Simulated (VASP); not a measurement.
Be, 2 atoms in the cell. It takes space group P6_3/mmc (No. 194, hexagonal). The conventional cell has a = 2.201 Å, b = 2.201 Å, c = 3.478 Å, α = 90.00°, β = 90.00°, γ = 120.00°. Be (site symmetry -6m2) has 12 Be at 2.15 to 2.20 Å within 2.9 Å. 

* Program: VASP 6.6.1
* Task: single point
* Functional: PBEsol
* Potentials or basis: VASP PAW PBE potentials, release 64 (Be)
* Cutoff: 520 eV
* k mesh: 24 × 24 × 14
* Occupations: fermi-dirac, width 0.1 eV
* Spin: no spin polarisation
* Dipole correction: no
* Further INCAR settings: ALGO = Normal; EDIFF = 1e-07; NBANDS = 9

Potentials or basis: VASP PAW PBE potentials, release 64 (Be).

Launch:

```console
$ cat potpaw_PBE.64/Be/POTCAR > POTCAR
$ mpirun -np 1 vasp_std > vasp.out
```

Hardware: 1 thread of Intel(R) Xeon(R) 6975P-C (Granite Rapids), with other jobs on the host.

Task: Estimate the wall time of this run.

Result: Wall time 18 s on 1 thread of Intel(R) Xeon(R) 6975P-C (Granite Rapids), on a shared host, peak memory 0.15 GiB. Counts: scf iterations 10, k points 488.
